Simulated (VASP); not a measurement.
Write the native input for VASP 6.6.1 that does the following.

```
Task                   : single point
Functional             : PBE
Potentials or basis    : VASP PAW PBE potentials, release 64 (Pt, S, Te)
Cutoff                 : 520 eV
k mesh                 : 12 × 12 × 1
Occupations            : fermi-dirac, width 0.02 eV
Spin                   : no spin polarisation
Dipole correction      : yes
Further INCAR settings : ALGO = Normal; EDIFF = 1e-06; NBANDS = 18
```

The structure of TePtS lies in POSCAR:

```
TePtS
1.0
    3.7922560449      0.0000000000      0.0000000000
   -1.8961280225      3.2678508184      0.0000000000
    0.0000000000      0.0000000000     30.1057745008
Pt S Te
1 1 1
Direct
    0.0001580729      0.0003161457      0.3014890497
    0.3336871227      0.6673742455      0.3413422626
    0.6661548044      0.3323096088      0.2540066017
```

This cell differs from its parent crystal: uniaxial x strain +0.5%.

The input as run:

INCAR

```
  PREC = Accurate
  ENCUT = 520
  EDIFF = 1E-6
  ISMEAR = -1
  SIGMA = 0.02
  LREAL = False
  LASPH = True
  NELM = 100
  ALGO = Normal
  ISIF = 2
  LWAVE = False
  LCHARG = False
  LDIPOL = True
  IDIPOL = 3
  DIPOL = 0.5 0.5 0.299
  GGA = PE
  NBANDS = 18
```

KPOINTS

```
regular mesh
0
Gamma
  12 12 1
```

Potentials or basis: VASP PAW PBE potentials, release 64 (Pt, S, Te).

Run with:

```console
$ cat potpaw_PBE.64/Pt/POTCAR potpaw_PBE.64/S/POTCAR potpaw_PBE.64/Te/POTCAR > POTCAR
$ mpirun -np 1 vasp_std > vasp.out
```

It gave:

| Item | Value |
| --- | --- |
| Largest force | 0.218 eV/Å |
| Band gap on the k mesh | 0.95 eV (least direct gap 1.37 eV) |

Caveat: the cell differs from its parent crystal (uniaxial x strain +0.5%); spin-orbit coupling is left out, which moves the levels of the heavy elements.

Wall time 14 min on 1 thread of Intel Xeon 8259CL (shared host), peak memory 0.68 GiB.
